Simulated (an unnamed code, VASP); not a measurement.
**Ti3Al5 in VASP and in the unnamed code**

```
Ti Al
1.0
     3.89829    0.00000    0.00000
     0.00000    3.89829    0.00000
     0.00000    0.00000    8.32493
Ti Al
3 5
Direct
  0.00000 0.00000 0.50164
  0.50000 0.50000 0.01354
  0.50000 0.50000 0.48198
  0.00000 0.50000 0.25310
  0.00000 0.50000 0.75044
  0.50000 0.00000 0.25310
  0.50000 0.00000 0.75044
  0.00000 0.00000 0.99795
```

Change from the starting cell: atoms displaced along a vibrational mode.

Alike in both runs: task single point; functional r2SCAN; k mesh 10 × 10 × 6; occupations gaussian, width 0.15 eV; no spin polarisation.

|  | VASP | unnamed code |
| --- | --- | --- |
| version | VASP 6.6.1 | unnamed code |
| potentials or method | VASP PAW PBE potentials, release 64 (Ti_sv, Al) | scalar-relativistic, plane waves, PAW |
| plane-wave cutoff (eV) | 520 | 500 |
| valence electrons in the cell | 51 | 51 |

|  | VASP | unnamed code | unnamed code less VASP |
| --- | --- | --- | --- |
| gap on the k mesh at the Fermi level (eV) | none | none | - |
| pressure (GPa) | 0.3 | 0.3 | -0.02 |
| traceless stress, the component that is largest in VASP (GPa) | -0.18 | -0.17 | +0.008 |
| rms of the force components (eV/Å) | 0.165 | 0.163 | -0.0016 |

VASP's potentials were made for PBE, not for r2SCAN. Atom by atom the forces differ by 0.005 eV/Å (rms over components). A gap of «none» marks a metal or a gap that the smearing closes.

Time and hardware:

- unnamed code: 16 s of wall time on 2 threads of an Intel Xeon 6975P-C (Granite Rapids), started by `dft run input.yaml --threads 2 --pin off --max-ram 5120MiB --backend cpu --events-out ev --progress --plain --runs-dir out`.

Each run was timed once on a host shared with other jobs, which can slow it. A time includes anything else that the run computed. The unnamed code was a development build.
